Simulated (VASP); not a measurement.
Input of a VASP 6.6.1 run:

Contents of INCAR:

```
PREC = Accurate
ENCUT = 600
EDIFF = 1E-6
ISMEAR = 0
SIGMA = 0.1
LREAL = F
LASPH = T
NELM = 120
ALGO = Normal
ISIF = 2
LWAVE = F
LCHARG = F
GGA = PE
NBANDS = 46
GGA_COMPAT = F
```

The input KPOINTS:

```
Automatic mesh
0
Gamma
  12 12 4
```

The input POSCAR:

```
Cd3HgO4
1.0
    3.3891662000      0.0000000000      0.0000000000
    0.0000000000      3.3891662000      0.0000000000
    0.0000000000      0.0000000000      9.6896096000
Cd Hg O
3 1 4
Direct
    0.0000000000      0.0000000000      0.7463880000
    0.0000000000      0.0000000000      0.2536120000
    0.5000000000      0.5000000000      0.5000000000
    0.5000000000      0.5000000000      0.0000000000
    0.0000000000      0.0000000000      0.0000000000
    0.5000000000      0.5000000000      0.2563400000
    0.0000000000      0.0000000000      0.5000000000
    0.5000000000      0.5000000000      0.7436600000
```

Potentials or basis: VASP PAW PBE potentials, release 64 (Cd, Hg, O).

The run is started by

```bash
$ cat potpaw_PBE.64/Cd/POTCAR potpaw_PBE.64/Hg/POTCAR potpaw_PBE.64/O/POTCAR > POTCAR
$ mpirun -np 1 vasp_std > vasp.out
```

Question: Predict the band gap on the k mesh.

Answer: Zero (bands 36 and 37 overlap by 1.44 eV).

Question: Estimate the largest force.

Answer: 0.015 eV/Å.

Forces in eV/Å, atoms in the order of the input:
```
Cd   0.000  0.000  0.015
Cd   0.000  0.000 -0.015
Cd   0.000  0.000  0.000
Hg   0.000  0.000  0.000
O    0.000  0.000  0.000
O    0.000  0.000 -0.009
O    0.000  0.000  0.000
O    0.000  0.000  0.009
```

Caveat: spin-orbit coupling is left out, which moves the levels of the heavy elements.

The PBE single point behind this (8 atoms in its input) needed 9.7 min (wall time) on one MPI rank of virtual AMD Turin. The host was shared, so the time is rough.
